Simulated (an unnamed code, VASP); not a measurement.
KW3 in VASP and in the unnamed code

```xyz
8
Lattice="8.2065 0.0000 0.0000 -4.1032 7.1070 0.0000 0.0000 0.0000 4.3493" Properties=species:S:1:pos:R:3 pbc="T T T"
K     0.0000    4.7380    1.0873
K     4.1032    2.3690    3.2619
W     4.1032    5.6077    1.0873
W    -2.8048    6.3574    3.2619
W     1.2984    0.7497    1.0873
W     0.0000    1.4993    3.2619
W     6.9081    0.7497    1.0873
W     2.8048    6.3574    3.2619
```

Alike in both runs: functional PBE; k mesh 6 × 6 × 10; occupations gaussian, width 0.1 eV; no spin polarisation.

The unnamed code relaxed the structure, and its values are those at the end. VASP's run is a single point on that final structure, the one shown.

|  | VASP | unnamed code |
| --- | --- | --- |
| version | VASP 6.6.1 | unnamed code |
| potentials or method | VASP PAW PBE potentials, release 64 (K_sv, W_sv) | scalar-relativistic, plane waves, PAW |
| plane-wave cutoff (eV) | 500 | 420 |
| valence electrons in the cell | 102 | 102 |

|  | VASP | unnamed code | unnamed code less VASP |
| --- | --- | --- | --- |
| gap on the k mesh at the Fermi level (eV) | none | none | - |
| pressure (GPa) | 0.2 | 0.0 | -0.25 |
| rms of the force components (eV/Å) | 0.040 | 0.000 | -0.0397 |

A gap of «none» marks a metal or a gap that the smearing closes. The functional is the same, so the differences come from potentials, cutoffs and numerics.

Neither program's run includes spin-orbit coupling.

Cost of the runs:

- unnamed code: 238 s of wall time on 1 thread of an Intel Xeon Platinum 8488C (Sapphire Rapids), started by `dft run input.yaml --threads 1 --pin off --max-ram 2560MiB --backend cpu --events-out ev --progress --plain --runs-dir out`.

Each run was timed once on a shared host, so it is rough. The unnamed code's time covers its whole relaxation, of 6 steps. The unnamed code was a development build. These times show the scale of the cost.
